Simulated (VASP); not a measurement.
Set up this calculation in VASP 6.6.1, as the native input.

- Task: single point
- Functional: PBEsol
- Potentials or basis: VASP PAW PBE potentials, release 64 (Ni)
- Cutoff: 520 eV
- k mesh: 26 × 26 × 26
- Occupations: fermi-dirac, width 0.1 eV
- Spin: no spin polarisation
- Dipole correction: no
- Further INCAR settings: ALGO = Normal; EDIFF = 1e-07; NBANDS = 11

The structure of Ni lies in POSCAR:

```
Ni
1.0
    0.0000000000      1.7062800446      1.7062800446
    1.7062800446      0.0000000000      1.7062800446
    1.7062800446      1.7062800446      0.0000000000
Ni
1
Direct
    0.0000000000      0.0000000000      0.0000000000
```

This cell differs from its parent crystal: volume scaled by 0.96.

The input as run:

INCAR

```
SYSTEM = Ni
PREC = Accurate
ENCUT = 520
EDIFF = 1E-7
ISMEAR = -1
SIGMA = 0.1
LREAL = .FALSE.
LASPH = .TRUE.
NELM = 100
ALGO = Normal
ISIF = 2
LWAVE = .FALSE.
LCHARG = .FALSE.
GGA = PS
NBANDS = 11
```

KPOINTS

```
regular mesh
0
G
  26 26 26
  0 0 0
```

Potentials or basis: VASP PAW PBE potentials, release 64 (Ni).

Command:

```console
$ cat potpaw_PBE.64/Ni/POTCAR > POTCAR
$ mpirun -np 1 vasp_std > vasp.out
```

Results of the run:

The pressure is 10.4 GPa. The band gap on the k mesh is zero (band 5 reaches 10.56 eV, above the bottom of band 6 at 9.46 eV).

Caveat: the PAW data sets were made with another functional, which shifts forces and pressure a little; the run has no spin polarisation.

It took 26 s on 1 thread of AMD EPYC 9R45 96-Core Processor (Zen 5), on a shared host, peak memory 0.13 GiB.
